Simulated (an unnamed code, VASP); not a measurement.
CuF: VASP beside the unnamed code

The input INCAR:

```
PREC = Accurate
ENCUT = 600
EDIFF = 1E-6
ISMEAR = -1
SIGMA = 0.1
LREAL = False
LASPH = True
NELM = 120
ALGO = Normal
ISIF = 2
LWAVE = False
LCHARG = False
GGA = PE
NBANDS = 16
GGA_COMPAT = False
```

KPOINTS

```
Automatic mesh
0
Gamma
  6 6 6
```

The input POSCAR:

```
CuF
1.0
    2.8236870000      0.0000000000      0.0000000000
    0.0000000000      2.8236870000      0.0000000000
    0.0000000000      0.0000000000      2.8236870000
F Cu
1 1
Direct
    0.0000000000      0.0000000000      0.0000000000
    0.5000000000      0.5000000000      0.5000000000
```

Input for the unnamed code:

```yaml
crystal:
  lattice:
    - [2.823687, 0.0, 0.0]
    - [0.0, 2.823687, 0.0]
    - [0.0, 0.0, 2.823687]
  atoms:
    - { symbol: F, position: [0.0, 0.0, 0.0] }
    - { symbol: Cu, position: [0.5, 0.5, 0.5] }
  symmetry: { tolerance: 0.0003 }
kpoints:
  mp_grid: { grid: [6, 6, 6], shift: [0, 0, 0] }
magnetization:
  spin_polarized: false
scf:
  occupations: { method: fermi_dirac }
  eigensolver: { kind: davidson }
hamiltonian:
  pseudopotentials: { kind: paw }
  xc: pbe
basis:
  ecutwfc: 420
  ecutrho_ratio: 9
  precision: f64
output:
  forces: true
  stress: true
  eigenvalues: true
```

Alike in both runs: task single point; functional PBE; k mesh 6 × 6 × 6; no spin polarisation.

|  | VASP | unnamed code |
| --- | --- | --- |
| version | VASP 6.6.1 | unnamed code |
| potentials or method | VASP PAW PBE potentials, release 64 (F, Cu), cutoff 600 eV | PAW plane waves |
| occupations | fermi-dirac, width 0.1 eV | fermi-dirac |
| valence electrons in the cell | 18 | 26 |

```tsv
	VASP	unnamed code	unnamed code less VASP
gap on the k mesh at the Fermi level (eV)	none	none	-
pressure (GPa)	-2.8	-2.7	+0.17
```

A gap of «none» marks a metal or a gap that the smearing closes. VASP's potentials hold 18 valence electrons a cell and the unnamed code's 26, so a difference there can come from the potentials and not from the codes.

The k mesh is coarse, so the values compare programs but aren't converged.

Time and hardware:

|  | VASP | unnamed code |
| --- | --- | --- |
| wall time | not given | 1.7 s |
| run on | 1 core | 1 thread |
| processor | Intel Xeon 6975P-C | Arm Neoverse N1 |
| launch command | `mpirun -np 1 vasp_std > vasp.out` | `dft run input.yaml --threads 1 --pin off --max-ram 2560MiB --backend cpu --events-out ev --progress --plain --runs-dir out` |

Each time is that of a single run on a host shared with other jobs, which can slow it. A run may also have computed things that aren't shown. The unnamed code was a development build.
